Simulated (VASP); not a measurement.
# Mg2BeSeO2 (Cmmm) in VASP: single point with PBE

Aim: the single point of Mg2BeSeO2 with PBE.

Everything below comes from runs of VASP 6.6.1. Logs are shortened: lines on timing, memory, paths and dates and some standing lists are left out, and cuts for length are marked.

## (1) The cell of the first run

The structure is orthorhombic, space group Cmmm (No. 65). The conventional cell has a = 5.012 Å, b = 8.344 Å, c = 4.037 Å, α = 90.00°, β = 90.00°, γ = 90.00°. Mg (site symmetry m2m) has 2 Be at 2.44 Å and 4 O at 2.48 Å and 3 Mg at 2.74 to 2.89 Å and 3 Se at 2.80 to 2.86 Å within 3.2 Å. Within 3.3 Å of Be (site symmetry mmm) lie 4 O at 2.43 Å and 4 Mg at 2.44 Å and 4 Se at 3.22 Å. Se (site symmetry mmm) has 6 Mg at 2.80 to 2.86 Å and 8 O at 3.16 Å and 4 Be at 3.22 Å within 3.7 Å. O (site symmetry 2/m) has 2 Be at 2.43 Å and 4 Mg at 2.48 Å and 2 O at 2.51 Å and 4 Se at 3.16 Å within 3.2 Å.

The cell was generated, and may not be a known phase.

## (2) Single point, PBE

INCAR reads:

```
PREC     = Accurate       # precision mode
ENCUT    = 600            # plane-wave cutoff, eV
EDIFF    = 1E-6           # SCF threshold, eV
ISMEAR   = 0              # smearing method
SIGMA    = 0.1            # smearing width, eV
LREAL    = F              # projectors in reciprocal space
LASPH    = T              # aspherical terms in the spheres
NELM     = 120            # most SCF steps
ALGO     = Normal         # electronic algorithm
ISIF     = 2              # what is computed and relaxed
LWAVE    = F              # write WAVECAR
LCHARG   = F              # write CHGCAR
GGA      = PE             # functional
NBANDS   = 21             # bands
GGA_COMPAT= F
```

KPOINTS reads:

```
regular mesh
0
Gamma
  4 4 4
```

POSCAR reads:

```
Mg2BeSeO2
1.0
    2.5060496400     -4.1720910000      0.0000000000
    2.5060496400      4.1720910000      0.0000000000
    0.0000000000      0.0000000000      4.0370723900
Mg Be Se O
2 1 1 2
Direct
    0.6641809900      0.3358190100      0.0000000000
    0.3358190100      0.6641809900      0.0000000000
    0.5000000000      0.5000000000      0.5000000000
    0.0000000000      0.0000000000      0.0000000000
    0.5000000000      0.0000000000      0.5000000000
    0.0000000000      0.5000000000      0.5000000000
```

Potentials or basis: VASP PAW PBE potentials, release 64 (Mg, Be, Se, O).

On the command line:

```sh
$ cat potpaw_PBE.64/Mg/POTCAR potpaw_PBE.64/Be/POTCAR potpaw_PBE.64/Se/POTCAR potpaw_PBE.64/O/POTCAR > POTCAR
$ mpirun -np 1 vasp_std > vasp.out
```

OUTCAR:

```text
PREC = Accurate
   ENCUT = 600
   EDIFF = 1E-6
   ISMEAR = 0
   LREAL = F
   LASPH = T
   NELM = 120
   ISIF = 2
   GGA = PE

 ion  position               nearest neighbor table
   1  0.664  0.336  0.000-   3 2.44   3 2.44   6 2.48   5 2.48   5 2.48   6 2.48   2 2.74   4 2.80
                             4 2.86   4 2.86   2 2.89   2 2.89
   2  0.336  0.664  0.000-   3 2.44   3 2.44   6 2.48   5 2.48   5 2.48   6 2.48   1 2.74   4 2.80
                             4 2.86   4 2.86   1 2.89   1 2.89
   3  0.500  0.500  0.500-   1 2.44   2 2.44   1 2.44   2 2.44
   4  0.000  0.000  0.000-   1 2.80   2 2.80   1 2.86   2 2.86   1 2.86   2 2.86
   5  0.500  0.000  0.500-   1 2.48   2 2.48   1 2.48   2 2.48
   6  0.000  0.500  0.500-   1 2.48   2 2.48   1 2.48   2 2.48

  LATTYP: Found a base centered orthorhombic cell.
 ALAT       =     5.0120992800
 B/A-ratio  =     1.6648078048
 C/A-ratio  =     0.8054653678

  Lattice vectors:

 A1 = (   2.5060496400,  -4.1720910000,   0.0000000000)
 A2 = (   2.5060496400,   4.1720910000,   0.0000000000)
 A3 = (   0.0000000000,   0.0000000000,   4.0370723900)

Analysis of symmetry for initial positions (statically):
=====================================================================
 Subroutine PRICEL returns:
 Original cell was already a primitive cell.

 Routine SETGRP: Setting up the symmetry group for a
 base centered orthorhombic supercell.

 Subroutine GETGRP returns: Found  8 space group operations
 (whereof  8 operations were pure point group operations)
 out of a pool of  8 trial point group operations.

The static configuration has the point symmetry D_2h.

Analysis of symmetry for dynamics (positions and initial velocities):
=====================================================================
 Subroutine PRICEL returns:
 Original cell was already a primitive cell.

 Routine SETGRP: Setting up the symmetry group for a
 base centered orthorhombic supercell.

 Subroutine GETGRP returns: Found  8 space group operations
 (whereof  8 operations were pure point group operations)
 out of a pool of  8 trial point group operations.

The dynamic configuration has the point symmetry D_2h.

 Subroutine INISYM returns: Found  8 space group operations
 (whereof  8 operations are pure point group operations),
 and found     1 'primitive' translations

----------------------------------------------------------------------------------------

                                     Primitive cell

  volume of cell :      84.4190

  direct lattice vectors                    reciprocal lattice vectors
     2.506049640 -4.172091000  0.000000000     0.199517197 -0.119843982  0.000000000
     2.506049640  4.172091000  0.000000000     0.199517197  0.119843982  0.000000000
     0.000000000  0.000000000  4.037072390     0.000000000  0.000000000  0.247704253

  length of vectors
     4.866891011  4.866891011  4.037072390     0.232743834  0.232743834  0.247704253

  position of ions in fractional coordinates (direct lattice)
     0.664180990  0.335819010  0.000000000
     0.335819010  0.664180990  0.000000000
     0.500000000  0.500000000  0.500000000
     0.000000000  0.000000000  0.000000000
     0.500000000  0.000000000  0.500000000
     0.000000000  0.500000000  0.500000000

  ion indices of the primitive-cell ions
   primitive index   ion index
                 1           1
                 2           2
                 3           3
                 4           4
                 5           5
                 6           6

----------------------------------------------------------------------------------------

 KPOINTS: regular mesh

Automatic generation of k-mesh.
 Grid dimensions read from file:
 generate k-points for:    4    4    4

 Generating k-lattice:

  Cartesian coordinates                     Fractional coordinates (reciprocal lattice)
     0.049879299 -0.029960996  0.000000000     0.250000000  0.000000000  0.000000000
     0.049879299  0.029960996  0.000000000     0.000000000  0.250000000  0.000000000
     0.000000000  0.000000000  0.061926063     0.000000000  0.000000000  0.250000000

  Length of vectors
     0.058185958  0.058185958  0.061926063

  Shift w.r.t. Gamma in fractional coordinates (k-lattice)
     0.000000000  0.000000000  0.000000000

 Subroutine IBZKPT returns following result:
 ===========================================

 Found     21 irreducible k-points:

 Following reciprocal coordinates:
            Coordinates               Weight
  0.000000  0.000000  0.000000      1.000000
  0.250000  0.000000  0.000000      4.000000
  0.500000  0.000000  0.000000      2.000000
  0.250000  0.250000  0.000000      2.000000
  0.500000  0.250000  0.000000      4.000000
 -0.250000  0.250000  0.000000      2.000000
[... 13 lines left out ...]
 -0.250000  0.250000  0.500000      2.000000
  0.500000  0.500000  0.500000      1.000000
   k-points           NKPTS =     21   k-points in BZ     NKDIM =     21   number of bands    NBANDS=     21
   number of dos      NEDOS =    301   number of ions     NIONS =      6
   total plane-waves  NPLWV =  51200
   dimension x,y,z NGX =    40 NGY =   40 NGZ =   32
   dimension x,y,z NGXF=    80 NGYF=   80 NGZF=   64
   ions per type =               2   1   1   2
   NGX,Y,Z   is equivalent  to a cutoff of  13.66, 13.66, 13.18 a.u.
   NGXF,Y,Z  is equivalent  to a cutoff of  27.33, 27.33, 26.36 a.u.
 SYSTEM =  unknown system
   PREC   = accura    normal or accurate (medium, high low for compatibility)
   ISTART =      0    job   : 0-new  1-cont  2-samecut
   ICHARG =      2    charge: 1-file 2-atom 10-const
   ISPIN  =      1    spin polarized calculation?
   LNONCOLLINEAR =      F non collinear calculations
   LSORBIT =      F    spin-orbit coupling
   LASPH  =      T    aspherical Exc in radial PAW
   ENCUT  =  600.0 eV  44.10 Ry    6.64 a.u.   9.72  9.72  8.06*2*pi/ulx,y,z
   NELM   =    120;   NELMIN=  2; NELMDL= -5     # of ELM steps
   EDIFF  = 0.1E-05   stopping-criterion for ELM
   LREAL  =      F    real-space projection
   EDIFFG = 0.1E-04   stopping-criterion for IOM
   NSW    =      0    number of steps for IOM
   IBRION =     -1    ionic relax: 0-MD 1-quasi-New 2-CG
   NFREE  =      0    steps in history (QN), initial steepest desc. (CG)
   ISIF   =      2    stress and relaxation
   ISYM   =      2    0-nonsym 1-usesym 2-fastsym
   POTIM  = 0.5000    time-step for ionic-motion
   TEBEG  =    0.0;   TEEND  =   0.0 temperature during run
   PSTRESS=    0.0 pullay stress
   NELECT =      24.0000    total number of electrons
   NUPDOWN=      -1.0000    fix difference up-down
   EMIN   =  10.00;   EMAX   =-10.00  energy-range for DOS
   EFERMI =   0.00;   METHOD = LEGACY
   ISMEAR =     0;   SIGMA  =   0.10  broadening in eV -4-tet -1-fermi 0-gaus
   EFERMI_NEDOS =   21; number of points for ismear=-14 and -15
   IALGO  =     38    algorithm
   IMIX   =      4    mixing-type and parameters
     AMIX     =   0.40;   BMIX     =  1.00
     AMIX_MAG =   1.60;   BMIX_MAG =  1.00
  volume/ion in A,a.u.               =      14.07        94.95
  Fermi-wavevector in a.u.,A,eV,Ry     =   1.076462  2.034218 15.766020  1.158770
  Thomas-Fermi vector in A             =   2.212347
   LORBIT       =      0    0 simple, 1 ext, 2 COOP (PROOUT), +10 PAW based schemes
   GGA     = PE    functional components
   LHFCALC =     F    Hartree Fock is set to
   AEXX    =    0.0000 exact exchange contribution
   IVDW    =     0    specifies the selected vdW correction
   LEPSILON=     F    determine dielectric tensor
   LRPA    =     F    only Hartree local field effects (RPA)
 non-spin polarized calculation
 Gauss-broadening in eV      SIGMA  =   0.10
  energy-cutoff  :      600.00
  volume of cell :       84.42
 maximum number of plane-waves:      2840
 NGX is ok and might be reduce to    40

 number of electron      23.9999999 magnetization

 Free energy of the ion-electron system (eV)
  ---------------------------------------------------
  ext. energy  EPLUGINS =         0.00000000
  ---------------------------------------------------
  free energy    TOTEN  =       -21.34993067 eV

  energy without entropy =      -21.32277048  energy(sigma->0) =      -21.33635058

 E-fermi :   3.3264     XC(G=0):  -9.8849

 val. band max:        3.3178157748   @ k =   0.2500   0.0000   0.2500
 cond. band min:       3.3280232410   @ k =   0.5000   0.2500   0.5000
 fundamental gap:      0.0102074662
 Fermi energy:         3.3263653084

 k-point     1 :       0.0000    0.0000    0.0000
  band No.  band energies     occupation
      1     -13.9766      2.00000
      2     -12.7635      2.00000
      3      -9.0292      2.00000
      4      -1.4264      2.00000
      5      -0.7951      2.00000
      6      -0.5592      2.00000
[... 13 lines left out ...]
     20      12.0037      0.00000
     21      12.3317      0.00000

 k-point     2 :       0.2500    0.0000    0.0000
  band No.  band energies     occupation
      1     -13.8139      2.00000
      2     -12.9590      2.00000
      3      -9.0125      2.00000
      4      -2.1488      2.00000
      5      -0.8722      2.00000
      6      -0.3621      2.00000
[... 13 lines left out ...]
     20      12.7025      0.00000
     21      13.1395      0.00000

 k-point     3 :       0.5000    0.0000    0.0000
  band No.  band energies     occupation
      1     -13.4149      2.00000
      2     -13.3901      2.00000
      3      -8.9949      2.00000
      4      -2.7499      2.00000
      5      -0.0946      2.00000
      6      -0.0790      2.00000
[... 13 lines left out ...]
     20      11.0367      0.00000
     21      12.4971      0.00000
[... 385 lines left out ...]
 k-point    20 :      -0.2500    0.2500    0.5000
  band No.  band energies     occupation
      1     -13.8108      2.00000
      2     -12.7486      2.00000
      3      -9.0473      2.00000
      4      -1.8149      2.00000
      5      -1.7697      2.00000
      6      -0.4643      2.00000
[... 13 lines left out ...]
     20      12.7528      0.00000
     21      13.3953      0.00000

 k-point    21 :       0.5000    0.5000    0.5000
  band No.  band energies     occupation
      1     -13.7894      2.00000
      2     -12.7630      2.00000
      3      -8.9277      2.00000
      4      -2.3942      2.00000
      5      -2.2264      2.00000
      6      -0.7658      2.00000
[... 13 lines left out ...]
     20      11.8989      0.00000
     21      12.0256      0.00000

------------------------ aborting loop because EDIFF is reached ----------------------------------------

  FORCE on cell =-STRESS in cart. coord.  units (eV):
  Direction    XX          YY          ZZ          XY          YZ          ZX
  --------------------------------------------------------------------------------------
  -------------------------------------------------------------------------------------
  Total       -5.2747585      0.1855771     -3.1379731     -0.0000000      0.0000000      0.0000000
  in kB     -100.1090150      3.5220455    -59.5552192     -0.0000000      0.0000000      0.0000000
  external PRESSURE =     -52.0473963 kB  Pullay stress =       0.0000000 kB

 VOLUME and BASIS-vectors are now :
 -----------------------------------------------------------------------------
  energy-cutoff  :      600.00
  volume of cell :       84.42
      direct lattice vectors                 reciprocal lattice vectors
     2.506049640 -4.172091000  0.000000000     0.199517197 -0.119843982  0.000000000
     2.506049640  4.172091000  0.000000000     0.199517197  0.119843982  0.000000000
     0.000000000  0.000000000  4.037072390     0.000000000  0.000000000  0.247704253

 POSITION                                       TOTAL-FORCE (eV/Angst)
 -----------------------------------------------------------------------------------
      2.50605     -1.36996      0.00000        -0.000000     -2.637953     -0.000000
      2.50605      1.36996      0.00000        -0.000000      2.637953      0.000000
      2.50605      0.00000      2.01854         0.000000     -0.000000      0.000000
      0.00000      0.00000      0.00000        -0.000000     -0.000000      0.000000
      1.25302     -2.08605      2.01854        -0.000000      0.000000      0.000000
      1.25302      2.08605      2.01854        -0.000000     -0.000000      0.000000
 -----------------------------------------------------------------------------------
    total drift:                                0.000000      0.000000     -0.000000

  FREE ENERGIE OF THE ION-ELECTRON SYSTEM (eV)
  ---------------------------------------------------
  free  energy   TOTEN  =       -21.3499306664 eV

  energy  without entropy=      -21.3227704839  energy(sigma->0) =      -21.33635058
```

It used 79 s of CPU time on 1 thread of Intel Xeon 8481C (shared host).

Results:

- Free energy: -21.3499 eV
- Pressure: -5.2 GPa
- Largest force: 2.638 eV/Å
- Band gap on the k mesh: zero (bands 12 and 13 overlap by 0.28 eV)

Forces on the atoms (eV/Å):
```
Mg   0.000 -2.638  0.000
Mg   0.000  2.638  0.000
Be   0.000  0.000  0.000
Se   0.000  0.000  0.000
O    0.000  0.000  0.000
O    0.000  0.000  0.000
```

Stress tensor (GPa, compression positive):
```
-10.01   0.00   0.00
  0.00   0.35   0.00
  0.00   0.00  -5.96
```

Caveat: the k points lie up to 0.39 Å⁻¹ apart; semilocal functionals underestimate gaps, and a narrow one can read as zero; forces of over 1 eV/Å act on the atoms, so gaps and moduli don't describe the material at rest.
